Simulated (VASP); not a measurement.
# Si16C (a cell with a defect) in VASP: further runs

Runs on Si16C (a cell with a defect). Level: PBEsol. Tasks: single point.

All numbers are computed with VASP 6.6.1; they aren't measurements. Logs are shortened: lines on timing, memory, paths and dates and some standing lists are left out, and cuts for length are marked.

## Step 1: The cell of the first run

The cell holds a defect, 17 atoms: a = 7.679 Å, b = 7.679 Å, c = 7.679 Å, α = 60.00°, β = 60.00°, γ = 60.00°.

## Step 2: Single point, PBEsol, collinear spin, zero start

The input, INCAR:

```
SYSTEM = Si16C
PREC = Accurate
ENCUT = 520
EDIFF = 1E-6
ISMEAR = -1
SIGMA = 0.05
LREAL = Auto
LASPH = .TRUE.
NELM = 150
ALGO = Normal
ISIF = 2
LWAVE = .FALSE.
LCHARG = .FALSE.
ISPIN = 2
MAGMOM = 0 0 0 0 0 0 0 0 0 0 0 0 0 0 0 0 0
LORBIT = 11
GGA = PS
NBANDS = 52
```

The input, KPOINTS:

```
Automatic mesh
0
G
  2 2 2
  0 0 0
```

The input, POSCAR:

```
Si16C
1.0
    0.0000000000      5.4300000000      5.4300000000
    5.4300000000      0.0000000000      5.4300000000
    5.4300000000      5.4300000000      0.0000000000
Si C
16 1
Direct
    0.0996224678     -0.0594751381     -0.0568232044
    0.0894567219      0.1019060773      0.1358471455
    0.0089779006     -0.0101933702      0.4880570902
    0.1543554328      0.1205248619      0.5803222836
   -0.0822836096      0.5271086556      0.0053959484
    0.1196869245      0.5777900552      0.0991344383
   -0.0085267035      0.4939963168      0.4704788214
    0.0769244936      0.6307918969      0.6311049724
    0.4326979742      0.0900644567     -0.0259208103
    0.6763535912      0.1740883978      0.0703683241
    0.5183885820      0.0180386740      0.4388674033
    0.6158287293      0.0959944751      0.6291988950
    0.5423020258      0.5195764273      0.0435727440
    0.5629281768      0.7151749540      0.1929097606
    0.4683057090      0.4634438306      0.5500184162
    0.5881675875      0.6478545120      0.6073756906
    0.3524125230      0.7152302026      0.8864825046
```

Potentials or basis: VASP PAW PBE potentials, release 64 (Si, C).

The run is started by

```console
$ cat potpaw_PBE.64/Si/POTCAR potpaw_PBE.64/C/POTCAR > POTCAR
$ mpirun -np 1 vasp_std > vasp.out
```

OUTCAR:

```text
SYSTEM = Si16C
   PREC = Accurate
   ENCUT = 520
   EDIFF = 1E-6
   ISMEAR = -1
   LREAL = Auto
   LASPH = .TRUE.
   NELM = 150
   ISIF = 2
   ISPIN = 2
   LORBIT = 11
   GGA = PS

 ion  position               nearest neighbor table
   1  0.100  0.941  0.943-  17 1.87   2 2.31   4 2.33   6 2.37  10 2.74
   2  0.089  0.102  0.136-   3 2.23   9 2.26   1 2.31   5 2.67
   3  0.009  0.990  0.488-   2 2.23   8 2.28   4 2.32  12 2.47
   4  0.154  0.121  0.580-  11 2.29   3 2.32   1 2.33   7 2.36
   5  0.918  0.527  0.005-   6 2.25   8 2.36  14 2.41   2 2.67  13 2.78
   6  0.120  0.578  0.099-  17 2.05   5 2.25   7 2.35   1 2.37  13 2.88
   7  0.991  0.494  0.470-   6 2.35   4 2.36   8 2.42  16 2.53
   8  0.077  0.631  0.631-   3 2.28   5 2.36   7 2.42  15 2.48
   9  0.433  0.090  0.974-   2 2.26  12 2.28  14 2.46  10 2.74  15 3.08
  10  0.676  0.174  0.070-  13 2.25  11 2.35   1 2.74   9 2.74
  11  0.518  0.018  0.439-   4 2.29  12 2.34  16 2.35  10 2.35
  12  0.616  0.096  0.629-   9 2.28  15 2.32  11 2.34   3 2.47
  13  0.542  0.520  0.044-  17 1.90  10 2.25  14 2.40   5 2.78  16 2.86   6 2.88
  14  0.563  0.715  0.193-  13 2.40   5 2.41  15 2.43   9 2.46  16 3.05
  15  0.468  0.463  0.550-  16 2.32  12 2.32  14 2.43   8 2.48   9 3.08
  16  0.588  0.648  0.607-  17 2.10  15 2.32  11 2.35   7 2.53  13 2.86  14 3.05
  17  0.352  0.715  0.886-   1 1.87  13 1.90   6 2.05  16 2.10

  LATTYP: Found a face centered cubic cell.
 ALAT       =    10.8600000000

  Lattice vectors:

 A1 = (   0.0000000000,   5.4300000000,   5.4300000000)
 A2 = (   5.4300000000,   0.0000000000,   5.4300000000)
 A3 = (   5.4300000000,   5.4300000000,   0.0000000000)

Analysis of symmetry for initial positions (statically):
=====================================================================
 Subroutine PRICEL returns:
 Original cell was already a primitive cell.

 Routine SETGRP: Setting up the symmetry group for a
 face centered cubic supercell.

 Subroutine GETGRP returns: Found  1 space group operations
 (whereof  1 operations were pure point group operations)
 out of a pool of 48 trial point group operations.

The static configuration has the point symmetry C_1 .

Analysis of symmetry for dynamics (positions and initial velocities):
=====================================================================
 Subroutine PRICEL returns:
 Original cell was already a primitive cell.

 Routine SETGRP: Setting up the symmetry group for a
 face centered cubic supercell.

 Subroutine GETGRP returns: Found  1 space group operations
 (whereof  1 operations were pure point group operations)
 out of a pool of 48 trial point group operations.

The dynamic configuration has the point symmetry C_1 .

Analysis of structural, dynamic, and magnetic symmetry:
=====================================================================
 Subroutine PRICEL returns:
 Original cell was already a primitive cell.

 Routine SETGRP: Setting up the symmetry group for a
 face centered cubic supercell.

 Subroutine GETGRP returns: Found  1 space group operations
 (whereof  1 operations were pure point group operations)
 out of a pool of 48 trial point group operations.

The overall configuration has the point symmetry C_1 .

 Subroutine INISYM returns: Found  1 space group operations
 (whereof  1 operations are pure point group operations),
 and found     1 'primitive' translations

----------------------------------------------------------------------------------------

                                     Primitive cell

  volume of cell :     320.2060

  direct lattice vectors                    reciprocal lattice vectors
     0.000000000  5.430000000  5.430000000    -0.092081031  0.092081031  0.092081031
     5.430000000  0.000000000  5.430000000     0.092081031 -0.092081031  0.092081031
     5.430000000  5.430000000  0.000000000     0.092081031  0.092081031 -0.092081031

  length of vectors
     7.679179644  7.679179644  7.679179644     0.159489025  0.159489025  0.159489025

  position of ions in fractional coordinates (direct lattice)
     0.099622468  0.940524862  0.943176796
     0.089456722  0.101906077  0.135847146
     0.008977901  0.989806630  0.488057090
     0.154355433  0.120524862  0.580322284
     0.917716390  0.527108656  0.005395948
     0.119686925  0.577790055  0.099134438
[... 9 lines left out ...]
     0.588167588  0.647854512  0.607375691
     0.352412523  0.715230203  0.886482505

  ion indices of the primitive-cell ions
   primitive index   ion index
                 1           1
                 2           2
                 3           3
                 4           4
                 5           5
                 6           6
[... 9 lines left out ...]
                16          16
                17          17

----------------------------------------------------------------------------------------

 KPOINTS: Automatic mesh

Automatic generation of k-mesh.
 Grid dimensions read from file:
 generate k-points for:    2    2    2

 Generating k-lattice:

  Cartesian coordinates                     Fractional coordinates (reciprocal lattice)
    -0.046040516  0.046040516  0.046040516     0.500000000  0.000000000  0.000000000
     0.046040516 -0.046040516  0.046040516     0.000000000  0.500000000  0.000000000
     0.046040516  0.046040516 -0.046040516     0.000000000  0.000000000  0.500000000

  Length of vectors
     0.079744512  0.079744512  0.079744512

  Shift w.r.t. Gamma in fractional coordinates (k-lattice)
     0.000000000  0.000000000  0.000000000

 Subroutine IBZKPT returns following result:
 ===========================================

 Found      8 irreducible k-points:

 Following reciprocal coordinates:
            Coordinates               Weight
  0.000000  0.000000  0.000000      1.000000
  0.500000  0.000000  0.000000      1.000000
  0.000000  0.500000  0.000000      1.000000
  0.000000  0.000000  0.500000      1.000000
  0.500000  0.500000  0.500000      1.000000
  0.500000  0.500000  0.000000      1.000000
  0.000000  0.500000  0.500000      1.000000
  0.500000  0.000000  0.500000      1.000000
   k-points           NKPTS =      8   k-points in BZ     NKDIM =      8   number of bands    NBANDS=     52
   number of dos      NEDOS =    301   number of ions     NIONS =     17
   total plane-waves  NPLWV = 216000
   dimension x,y,z NGX =    60 NGY =   60 NGZ =   60
   dimension x,y,z NGXF=   120 NGYF=  120 NGZF=  120
   ions per type =              16   1
   NGX,Y,Z   is equivalent  to a cutoff of  12.99, 12.99, 12.99 a.u.
   NGXF,Y,Z  is equivalent  to a cutoff of  25.98, 25.98, 25.98 a.u.
 SYSTEM =  Si16C
   PREC   = accura    normal or accurate (medium, high low for compatibility)
   ISTART =      0    job   : 0-new  1-cont  2-samecut
   ICHARG =      2    charge: 1-file 2-atom 10-const
   ISPIN  =      2    spin polarized calculation?
   LNONCOLLINEAR =      F non collinear calculations
   LSORBIT =      F    spin-orbit coupling
   LASPH  =      T    aspherical Exc in radial PAW
   ENCUT  =  520.0 eV  38.22 Ry    6.18 a.u.  14.28 14.28 14.28*2*pi/ulx,y,z
   NELM   =    150;   NELMIN=  2; NELMDL= -5     # of ELM steps
   EDIFF  = 0.1E-05   stopping-criterion for ELM
   LREAL  =      T    real-space projection
   EDIFFG = 0.1E-04   stopping-criterion for IOM
   NSW    =      0    number of steps for IOM
   IBRION =     -1    ionic relax: 0-MD 1-quasi-New 2-CG
   NFREE  =      0    steps in history (QN), initial steepest desc. (CG)
   ISIF   =      2    stress and relaxation
   ISYM   =      2    0-nonsym 1-usesym 2-fastsym
   POTIM  = 0.5000    time-step for ionic-motion
   TEBEG  =    0.0;   TEEND  =   0.0 temperature during run
   PSTRESS=    0.0 pullay stress
   NELECT =      68.0000    total number of electrons
   NUPDOWN=      -1.0000    fix difference up-down
   EMIN   =  10.00;   EMAX   =-10.00  energy-range for DOS
   EFERMI =   0.00;   METHOD = LEGACY
   ISMEAR =    -1;   SIGMA  =   0.05  broadening in eV -4-tet -1-fermi 0-gaus
   EFERMI_NEDOS =   21; number of points for ismear=-14 and -15
   IALGO  =     38    algorithm
   IMIX   =      4    mixing-type and parameters
     AMIX     =   0.40;   BMIX     =  1.00
     AMIX_MAG =   1.60;   BMIX_MAG =  1.00
  volume/ion in A,a.u.               =      18.84       127.11
  Fermi-wavevector in a.u.,A,eV,Ry     =   0.976715  1.845724 12.979587  0.953973
  Thomas-Fermi vector in A             =   2.107356
   LORBIT       =     11    0 simple, 1 ext, 2 COOP (PROOUT), +10 PAW based schemes
   GGA     = PS    functional components
   LHFCALC =     F    Hartree Fock is set to
   AEXX    =    0.0000 exact exchange contribution
   IVDW    =     0    specifies the selected vdW correction
   LEPSILON=     F    determine dielectric tensor
   LRPA    =     F    only Hartree local field effects (RPA)
 spin polarized calculation
  energy-cutoff  :      520.00
  volume of cell :      320.21
 maximum number of plane-waves:      8646
 NGX is ok and might be reduce to    60

 number of electron      68.0000000 magnetization      -0.0000129

 number of electron      68.0000000 magnetization       0.0000001

 Free energy of the ion-electron system (eV)
  ---------------------------------------------------
  ext. energy  EPLUGINS =         0.00000000
  ---------------------------------------------------
  free energy    TOTEN  =       -94.58888209 eV

  energy without entropy =      -94.56995941  energy(sigma->0) =      -94.57942075

 E-fermi :   6.1341     XC(G=0):  -9.7650

 val. band max:        6.0153277599   @ k =   0.0000   0.0000   0.0000
 cond. band min:       6.2178527054   @ k =   0.0000   0.0000   0.0000
 fundamental gap:      0.2025249455
 Fermi energy:         6.1341259785

 spin component 1

 k-point     1 :       0.0000    0.0000    0.0000
  band No.  band energies     occupation
      1      -7.2362      1.00000
      2      -5.3044      1.00000
      3      -4.0006      1.00000
      4      -3.8452      1.00000
      5      -3.5667      1.00000
      6      -3.0668      1.00000
[... 38 lines left out ...]
     45       8.3921      0.00000
     46       8.5353      0.00000
[... 301 lines left out ...]
      5      -4.1075      1.00000
      6      -3.7678      1.00000
[... 38 lines left out ...]
     45       9.5744      0.00000
     46       9.9706      0.00000
 Fermi energy:         6.1341259785

 spin component 2

 k-point     1 :       0.0000    0.0000    0.0000
  band No.  band energies     occupation
      1      -7.2362      1.00000
      2      -5.3044      1.00000
      3      -4.0006      1.00000
      4      -3.8452      1.00000
      5      -3.5667      1.00000
      6      -3.0668      1.00000
[... 38 lines left out ...]
     45       8.3921      0.00000
     46       8.5353      0.00000
[... 301 lines left out ...]
      5      -4.1075      1.00000
      6      -3.7678      1.00000
[... 38 lines left out ...]
     45       9.5744      0.00000
     46       9.9706      0.00000
 [bands above 46 left out]

------------------------ aborting loop because EDIFF is reached ----------------------------------------

  FORCE on cell =-STRESS in cart. coord.  units (eV):
  Direction    XX          YY          ZZ          XY          YZ          ZX
  --------------------------------------------------------------------------------------
  -------------------------------------------------------------------------------------
  Total       -3.8370165      1.5611740     -2.7787460      3.3715637     -0.8062996      2.5485014
  in kB      -19.1988301      7.8114637    -13.9036859     16.8698982     -4.0343867     12.7516379
  external PRESSURE =      -8.4303508 kB  Pullay stress =       0.0000000 kB

 VOLUME and BASIS-vectors are now :
 -----------------------------------------------------------------------------
  energy-cutoff  :      520.00
  volume of cell :      320.21
      direct lattice vectors                 reciprocal lattice vectors
     0.000000000  5.430000000  5.430000000    -0.092081031  0.092081031  0.092081031
     5.430000000  0.000000000  5.430000000     0.092081031 -0.092081031  0.092081031
     5.430000000  5.430000000  0.000000000     0.092081031  0.092081031 -0.092081031

 POSITION                                       TOTAL-FORCE (eV/Angst)
 -----------------------------------------------------------------------------------
     10.22850      5.66240      5.64800         0.238151     -0.595232     -0.120132
      1.29100      1.22340      1.03910         0.617767     -2.032211      0.940714
      8.02480      2.69890      5.42340         1.149736     -0.022734     -0.929520
      3.80560      3.98930      1.49260         0.852091     -0.686346     -0.167618
      2.89150      5.01250      7.84540        -0.821312      0.112638     -1.020414
      3.67570      1.18820      3.78730         0.060435      0.278998      1.503968
[... 9 lines left out ...]
      6.81590      6.49180      6.71160         0.656165      0.425063     -0.470086
      8.69730      6.72720      5.79730        -1.476069      1.654168     -0.767601
 -----------------------------------------------------------------------------------
    total drift:                                0.002409      0.000055      0.002523

  FREE ENERGIE OF THE ION-ELECTRON SYSTEM (eV)
  ---------------------------------------------------
  free  energy   TOTEN  =       -94.5888820873 eV

  energy  without entropy=      -94.5699594066  energy(sigma->0) =      -94.57942075

 total charge

# of ion       s       p       d       tot
------------------------------------------
    1        0.746   0.921   0.000   1.667
    2        0.762   0.932   0.000   1.694
    3        0.746   0.969   0.000   1.715
    4        0.753   0.955   0.000   1.708
    5        0.757   0.888   0.000   1.645
    6        0.775   0.875   0.000   1.650
[... 9 lines left out ...]
   16        0.758   0.835   0.000   1.593
   17        0.885   1.482   0.000   2.367
--------------------------------------------------
tot         13.090  15.828   0.000  28.918

 magnetization (x)

# of ion       s       p       d       tot
------------------------------------------
    1       -0.000   0.000   0.000  -0.000
    2        0.000   0.000   0.000   0.000
    3        0.000   0.000   0.000   0.000
    4       -0.000   0.000   0.000  -0.000
    5        0.000   0.000   0.000   0.000
    6       -0.000  -0.000   0.000  -0.000
[... 9 lines left out ...]
   16        0.000  -0.000   0.000  -0.000
   17       -0.000   0.000   0.000   0.000
--------------------------------------------------
tot          0.000   0.000   0.000   0.000
```

Wall time 9.5 min (1 thread of Intel Xeon Platinum 8259CL at 2.50GHz (Skylake/Cascade Lake), shared host); peak memory 0.7 GiB.

Results:

```
Free energy                                           : -94.5889 eV
Pressure                                              : -0.8 GPa
Largest force                                         : 2.532 eV/Å
Band gap on the k mesh                                : 0.20 eV
Net moment                                            : 0.00 μB per cell
Valence electrons inside the program's atomic spheres : Si 1.67, 1.69, 1.72, 1.71, 1.65, 1.64, 1.66, 1.62, 1.68, 1.63, 1.59 (each value once); C 2.37
```

Forces in eV/Å, atoms in the order of the input:
```
Si   0.238 -0.595 -0.120
Si   0.618 -2.032  0.941
Si   1.150 -0.023 -0.930
Si   0.852 -0.686 -0.168
Si  -0.821  0.113 -1.020
Si   0.060  0.279  1.504
Si   0.938  0.171 -0.200
Si  -1.285  0.833 -0.275
Si   0.345  2.367  0.831
Si  -1.201 -0.427 -1.202
Si  -0.430  0.103  0.298
Si  -0.658  0.035  0.858
Si   1.206 -1.234  0.485
Si  -0.800  0.213 -0.142
Si   0.610 -1.195  0.378
Si   0.656  0.425 -0.470
C   -1.476  1.654 -0.768
```

Caveat: the k points lie up to 0.50 Å⁻¹ apart; the PAW data sets were made with another functional, which shifts forces and pressure a little.

(Continued in part 2 of 2.)

The gap in the log of VASP goes by the Fermi energy; the results here count the filled bands.